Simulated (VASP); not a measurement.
# SiO2 (P4_12_12) in VASP: notebook

The runs below take SiO2 through electric field gradients, with LDA, PBEsol.

Program: VASP 6.6.1. These are calculated values, not measurements. Logs are shortened: lines on timing, memory, paths and dates and some standing lists are left out, and cuts for length are marked.

## Step 1: The cell of the first run

The structure is tetragonal, space group P4_12_12 (No. 92). The conventional cell has a = 4.973 Å, b = 4.973 Å, c = 6.926 Å, α = 90.00°, β = 90.00°, γ = 90.00°. Within 2.2 Å of Si (site symmetry 2) lie 4 O at 1.62 to 1.63 Å. O (site symmetry 1) has 2 Si at 1.62 to 1.63 Å within 2.2 Å.

## Step 2: Electric field gradients, LDA

File INCAR:

```
SYSTEM = SiO2
PREC     = Accurate       ! precision mode
ENCUT    = 520            ! plane-wave cutoff, eV
EDIFF    = 1E-8           ! SCF threshold, eV
ISMEAR   = -1             ! smearing method
SIGMA    = 0.02           ! smearing width, eV
LREAL    = .False.        ! projectors in reciprocal space
LASPH    = .True.         ! aspherical terms in the spheres
NELM     = 80             ! most SCF steps
ALGO     = Normal         ! electronic algorithm
ISIF     = 2              ! what is computed and relaxed
LWAVE    = .False.        ! write WAVECAR
LCHARG   = .False.        ! write CHGCAR
GGA      = CA             ! functional
LEFG     = .True.       
NBANDS   = 44             ! bands
```

File KPOINTS:

```
Automatic mesh
0
Gamma
  6 6 5
  0 0 0
```

File POSCAR:

```
SiO2
1.0
    4.9727000000      0.0000000000      0.0000000000
    0.0000000000      4.9727000000      0.0000000000
    0.0000000000      0.0000000000      6.9257000000
Si O
4 8
Direct
    0.3054898824      0.3054898824      0.0000000000
    0.1945101176      0.8054898824      0.2500000000
    0.6945101176      0.6945101176      0.5000000000
    0.8054898824      0.1945101176      0.7500000000
    0.2364502689      0.1166507237      0.1851608675
    0.3833492763      0.7364502689      0.4351608675
    0.7635497311      0.8833492763      0.6851608675
    0.6166507237      0.2635497311      0.9351608675
    0.7364502689      0.3833492763      0.5648391325
    0.8833492763      0.7635497311      0.3148391325
    0.2635497311      0.6166507237      0.0648391325
    0.1166507237      0.2364502689      0.8148391325
```

Potentials or basis: VASP PAW LDA potentials, release 64 (Si, O).

Launch:

```sh
$ cat potpaw_LDA.64/Si/POTCAR potpaw_LDA.64/O/POTCAR > POTCAR
$ mpirun -np 1 vasp_std > vasp.out
```

OUTCAR:

```text
SYSTEM = SiO2
   PREC = Accurate
   ENCUT = 520
   EDIFF = 1E-8
   ISMEAR = -1
   LREAL = .False.
   LASPH = .True.
   NELM = 80
   ISIF = 2
   GGA = CA

 ion  position               nearest neighbor table
   1  0.305  0.305  0.000-   8 1.62  11 1.62   5 1.63  12 1.63   2 3.08   4 3.08   2 3.08   4 3.08

   2  0.195  0.805  0.250-   5 1.62  10 1.62   6 1.63  11 1.63   1 3.08   3 3.08   1 3.08   3 3.08

   3  0.695  0.695  0.500-   6 1.62   9 1.62   7 1.63  10 1.63   2 3.08   4 3.08   4 3.08   2 3.08

   4  0.805  0.195  0.750-   7 1.62  12 1.62   9 1.63   8 1.63   1 3.08   3 3.08   3 3.08   1 3.08

   5  0.236  0.117  0.185-   2 1.62   1 1.63
   6  0.383  0.736  0.435-   3 1.62   2 1.63
   7  0.764  0.883  0.685-   4 1.62   3 1.63
   8  0.617  0.264  0.935-   1 1.62   4 1.63
   9  0.736  0.383  0.565-   3 1.62   4 1.63
  10  0.883  0.764  0.315-   2 1.62   3 1.63
  11  0.264  0.617  0.065-   1 1.62   2 1.63
  12  0.117  0.236  0.815-   4 1.62   1 1.63

  LATTYP: Found a simple tetragonal cell.
 ALAT       =     4.9727000000
 C/A-ratio  =     1.3927443843

  Lattice vectors:

 A1 = (   4.9727000000,   0.0000000000,   0.0000000000)
 A2 = (   0.0000000000,   4.9727000000,   0.0000000000)
 A3 = (   0.0000000000,   0.0000000000,   6.9257000000)

Analysis of symmetry for initial positions (statically):
=====================================================================
 Subroutine PRICEL returns:
 Original cell was already a primitive cell.

 Routine SETGRP: Setting up the symmetry group for a
 simple tetragonal supercell.

 Subroutine GETGRP returns: Found  8 space group operations
 (whereof  2 operations were pure point group operations)
 out of a pool of 16 trial point group operations.

The static configuration has the point symmetry C_2 .
 The point group associated with its full space group is D_4 .

Analysis of symmetry for dynamics (positions and initial velocities):
=====================================================================
 Subroutine PRICEL returns:
 Original cell was already a primitive cell.

 Routine SETGRP: Setting up the symmetry group for a
 simple tetragonal supercell.

 Subroutine GETGRP returns: Found  8 space group operations
[... 1321 lines left out ...]
  energy-cutoff  :      520.00
  volume of cell :      171.26
      direct lattice vectors                 reciprocal lattice vectors
     4.972700000  0.000000000  0.000000000     0.201097995  0.000000000  0.000000000
     0.000000000  4.972700000  0.000000000     0.000000000  0.201097995  0.000000000
     0.000000000  0.000000000  6.925700000     0.000000000  0.000000000  0.144389737

 POSITION                                       TOTAL-FORCE (eV/Angst)
 -----------------------------------------------------------------------------------
      1.51911      1.51911      0.00000         0.014005      0.014005      0.000000
      0.96724      4.00546      1.73142        -0.014005      0.014005      0.000000
      3.45359      3.45359      3.46285        -0.014005     -0.014005      0.000000
      4.00546      0.96724      5.19428         0.014005     -0.014005      0.000000
      1.17580      0.58007      1.28237         0.052665     -0.175707     -0.289145
      1.90628      3.66215      3.01379         0.175707      0.052665     -0.289145
      3.79690      4.39263      4.74522        -0.052665      0.175707     -0.289145
      3.06642      1.31055      6.47664        -0.175707     -0.052665     -0.289145
      3.66215      1.90628      3.91191         0.052665      0.175707      0.289145
      4.39263      3.79690      2.18048         0.175707     -0.052665      0.289145
      1.31055      3.06642      0.44906        -0.052665     -0.175707      0.289145
      0.58007      1.17580      5.64333        -0.175707      0.052665      0.289145
 -----------------------------------------------------------------------------------
    total drift:                               -0.000000      0.000000      0.000000

  FREE ENERGIE OF THE ION-ELECTRON SYSTEM (eV)
  ---------------------------------------------------
  free  energy   TOTEN  =      -103.6827806814 eV

  energy  without entropy=     -103.6827806814  energy(sigma->0) =     -103.68278068

 Electric field gradients (V/A^2)
---------------------------------------------------------------------
 ion       V_xx      V_yy      V_zz      V_xy      V_xz      V_yz
---------------------------------------------------------------------
   1      -0.027    -0.027     0.053     0.359     2.815    -2.815
   2      -0.027    -0.027     0.053    -0.359     2.815     2.815
   3      -0.027    -0.027     0.053     0.359    -2.815     2.815
   4      -0.027    -0.027     0.053    -0.359    -2.815    -2.815
   5     -47.717    43.609     4.108    19.575   -15.152   -55.962
   6      43.609   -47.717     4.108   -19.575    55.962   -15.152
   7     -47.717    43.609     4.108    19.575    15.152    55.962
   8      43.609   -47.717     4.108   -19.575   -55.962    15.152
   9     -47.717    43.609     4.108   -19.575    15.152   -55.962
  10      43.609   -47.717     4.108    19.575   -55.962   -15.152
  11     -47.717    43.609     4.108   -19.575   -15.152    55.962
  12      43.609   -47.717     4.108    19.575    55.962    15.152
---------------------------------------------------------------------

 Electric field gradients after diagonalization (V/A^2)
 (convention: |V_zz| > |V_xx| > |V_yy|)
----------------------------------------------------------------------
 ion       V_xx      V_yy      V_zz     asymmetry (V_yy - V_xx)/ V_zz
----------------------------------------------------------------------
   1       3.821     0.333    -4.154       0.840
   2       3.821     0.333    -4.154       0.840
   3       3.821     0.333    -4.154       0.840
   4       3.821     0.333    -4.154       0.840
   5     -52.298   -35.422    87.720       0.192
   6     -52.298   -35.422    87.720       0.192
   7     -52.298   -35.422    87.720       0.192
   8     -52.298   -35.422    87.720       0.192
   9     -52.298   -35.422    87.720       0.192
  10     -52.298   -35.422    87.720       0.192
  11     -52.298   -35.422    87.720       0.192
  12     -52.298   -35.422    87.720       0.192
----------------------------------------------------------------------

           NMR quadrupolar parameters

 Cq : quadrupolar parameter    Cq=e*Q*V_zz/h
 eta: asymmetry parameters     (V_yy - V_xx)/ V_zz
 Q  : nuclear electric quadrupole moment in mb (millibarn)
----------------------------------------------------------------------
 ion       Cq(MHz)       eta       Q (mb)
----------------------------------------------------------------------
   1      -0.010       0.840       1.000
   2      -0.010       0.840       1.000
   3      -0.010       0.840       1.000
   4      -0.010       0.840       1.000
   5       0.212       0.192       1.000
   6       0.212       0.192       1.000
   7       0.212       0.192       1.000
   8       0.212       0.192       1.000
   9       0.212       0.192       1.000
  10       0.212       0.192       1.000
  11       0.212       0.192       1.000
  12       0.212       0.192       1.000
----------------------------------------------------------------------
```

OSZICAR:

```text
N       E                     dE             d eps       ncg     rms          rms(c)
DAV:   1     0.385628962967E+03    0.38563E+03   -0.32882E+04  2640   0.133E+03
DAV:   2    -0.867059811960E+02   -0.47233E+03   -0.45753E+03  3340   0.309E+02
DAV:   3    -0.116408441463E+03   -0.29702E+02   -0.29556E+02  3272   0.825E+01
DAV:   4    -0.116801816099E+03   -0.39337E+00   -0.39264E+00  3312   0.105E+01
DAV:   5    -0.116809036689E+03   -0.72206E-02   -0.72150E-02  3268   0.138E+00    0.291E+01
DAV:   6    -0.104001769416E+03    0.12807E+02   -0.50519E+01  3092   0.323E+01    0.145E+01
DAV:   7    -0.103815531177E+03    0.18624E+00   -0.14003E+00  3096   0.510E+00    0.507E+00
DAV:   8    -0.103701941424E+03    0.11359E+00   -0.68529E-02  3252   0.159E+00    0.197E+00
DAV:   9    -0.103681949107E+03    0.19992E-01   -0.26993E-02  3328   0.103E+00    0.311E-01
DAV:  10    -0.103682840517E+03   -0.89141E-03   -0.32819E-03  3152   0.275E-01    0.118E-01
DAV:  11    -0.103682775935E+03    0.64582E-04   -0.85401E-04  3196   0.151E-01    0.131E-02
DAV:  12    -0.103682779943E+03   -0.40080E-05   -0.22945E-05  3040   0.219E-02    0.101E-02
DAV:  13    -0.103682780485E+03   -0.54195E-06   -0.78025E-06  3224   0.128E-02    0.403E-03
DAV:  14    -0.103682780671E+03   -0.18530E-06   -0.24742E-07  3176   0.258E-03    0.625E-04
DAV:  15    -0.103682780683E+03   -0.12240E-07   -0.20440E-08  2344   0.702E-04    0.437E-04
DAV:  16    -0.103682780681E+03    0.13742E-08   -0.37892E-09  1932   0.326E-04
   1 F= -.10368278E+03 E0= -.10368278E+03  d E =-.340730E-10
```

It took 5.7 min on 1 thread of Intel Xeon 6975P-C (Granite Rapids), shared host; peak memory 0.31 GiB.

Results:

| Item | Value |
| --- | --- |
| Free energy | -103.6828 eV |
| Pressure | -4.5 GPa |
| Largest force | 0.342 eV/Å |
| Band gap on the k mesh | 5.39 eV |
| Largest electric field gradient by atom | Si -4.2; O +87.7 V/Å² |

Forces in eV/Å, atoms in the order of the input:
```
Si   0.014  0.014  0.000
Si  -0.014  0.014  0.000
Si  -0.014 -0.014  0.000
Si   0.014 -0.014  0.000
O    0.053 -0.176 -0.289
O    0.176  0.053 -0.289
O   -0.053  0.176 -0.289
O   -0.176 -0.053 -0.289
O    0.053  0.176  0.289
O    0.176 -0.053  0.289
O   -0.053 -0.176  0.289
O   -0.176  0.053  0.289
```

Levels at points of the mesh, in eV from the valence-band top:
| k point | band 30 | band 31 | band 32 | band 33 | band 34 | band 35 |
| --- | --- | --- | --- | --- | --- | --- |
| (0.00, 0.00, 0.00) | -0.34 | -0.34 | 0.00 | 5.39 | 8.48 | 8.48 |
| (0.50, 0.00, 0.00) | -0.65 | -0.50 | -0.50 | 7.44 | 7.44 | 8.90 |
| (0.50, 0.50, 0.00) | -0.58 | -0.52 | -0.52 | 8.38 | 8.38 | 8.46 |

Electric field gradients, principal values (V/Å²):
```
atom    least   middle  greatest (by size)
1 Si    0.333    3.821              -4.154
2 Si    0.333    3.821              -4.154
3 Si    0.333    3.821              -4.154
4 Si    0.333    3.821              -4.154
 5 O  -35.422  -52.298              87.720
 6 O  -35.422  -52.298              87.720
 7 O  -35.422  -52.298              87.720
 8 O  -35.422  -52.298              87.720
 9 O  -35.422  -52.298              87.720
10 O  -35.422  -52.298              87.720
11 O  -35.422  -52.298              87.720
12 O  -35.422  -52.298              87.720
```

Caveat: the cell stands under tension; without QUAD_EFG the Cq values of the log hold for a quadrupole moment of 1 mb, not for the nuclei. A k mesh can miss the band edges.

(Part 1 of 2 ends here.)
